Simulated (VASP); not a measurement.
AlN, 4 atoms in the cell. It takes space group P6_3mc (No. 186, hexagonal). Conventional cell: a = 3.130 Å, b = 3.130 Å, c = 5.017 Å, α = 90.00°, β = 90.00°, γ = 120.00°. Within 2.5 Å of Al (site symmetry 3m) lie 4 N at 1.90 to 1.91 Å. N (site symmetry 3m) has 4 Al at 1.90 to 1.91 Å within 2.5 Å. 

| Item | Value |
| --- | --- |
| Program | VASP 6.6.1 |
| Task | single point |
| Functional | PBE |
| Potentials or basis | VASP PAW PBE potentials, release 64 (Al, N) |
| Cutoff | 600 eV |
| k mesh | 9 × 9 × 6 |
| Occupations | gaussian, width 0.02 eV |
| Spin | no spin polarisation |
| Dipole correction | no |
| Further INCAR settings | ALGO = Normal; EDIFF = 1e-06; NBANDS = 16 |

Potentials or basis: VASP PAW PBE potentials, release 64 (Al, N).

Launch:

```bash
$ cat potpaw_PBE.64/Al/POTCAR potpaw_PBE.64/N/POTCAR > POTCAR
$ mpirun -np 1 vasp_std > vasp.out
```

Hardware: 1 thread of Intel(R) Xeon(R) Processor (Emerald Rapids), with other jobs on the host.

Question: Estimate the wall time of this run.

Answer: Wall time 33 s on 1 thread of Intel(R) Xeon(R) Processor (Emerald Rapids) (shared host), peak memory 0.19 GiB. Counts: scf iterations 13, k points 48.
